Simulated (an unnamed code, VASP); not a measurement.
# Ir in VASP and in the unnamed code

```xyz
1
Lattice="0.0000 1.9352 1.9352 1.9352 0.0000 1.9352 1.9352 1.9352 0.0000" Properties=species:S:1:pos:R:3 pbc="T T T"
Ir    0.0000    0.0000    0.0000
```

Alike in both runs: functional PBE; k mesh 15 × 15 × 15; no spin polarisation.

The unnamed code relaxed the structure, and its values are those at the end. VASP's run is a single point on that final structure, the one shown.

|  | VASP | unnamed code |
| --- | --- | --- |
| version | VASP 6.6.1 | unnamed code |
| potentials or method | VASP PAW PBE potentials, release 64 (Ir), cutoff 500 eV | plane waves, PAW |
| occupations | methfessel-paxton of order 1, width 0.15 eV | cold, width 0.15 eV |
| valence electrons in the cell | 9 | 17 |

VASP gave:

| Property | Result |
| --- | --- |
| pressure (GPa) | 0.4 |

Q: Estimate the unnamed code's values.

A: Pressure (GPa): 0.0.

VASP's potentials hold 9 valence electrons a cell and the unnamed code's 17, so a difference there can come from the potentials and not from the codes.

Spin-orbit coupling is off throughout.
